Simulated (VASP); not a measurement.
Input of a VASP 6.6.1 run:

The input INCAR:

```
  PREC = Accurate
  ENCUT = 520
  EDIFF = 1E-6
  ISMEAR = -1
  SIGMA = 0.06122561905347299
  LREAL = False
  LASPH = True
  NELM = 100
  ALGO = Normal
  ISIF = 2
  LWAVE = False
  LCHARG = True
  GGA = PE
  LELF = True
  LVHAR = True
  NBANDS = 13
```

The input KPOINTS:

```
Automatic mesh
0
Gamma
  15 15 15
```

Contents of POSCAR:

```
Se
1.0
    0.0000000000      3.1664636212      3.1664636212
    3.1664636212      0.0000000000      3.1664636212
    3.1664636212      3.1664636212      0.0000000000
Se
2
Direct
    0.0000000000      0.0000000000      0.0000000000
    0.2500000000      0.2500000000      0.2500000000
```

Potentials or basis: VASP PAW PBE potentials, release 64 (Se).

Launch:

```bash
$ cat potpaw_PBE.64/Se/POTCAR > POTCAR
$ mpirun -np 1 vasp_std > vasp.out
```

Q: What does it give for the pressure?

A: 0.0 GPa.

Q: What does it give for the band gap on the k mesh?

A: Zero (bands 6 and 7 overlap by 1.04 eV).

Cost: the PBE single point behind this (2 atoms in its input) took 58 s of wall time on one MPI rank of Intel Xeon 8481C. The host was shared with other jobs.
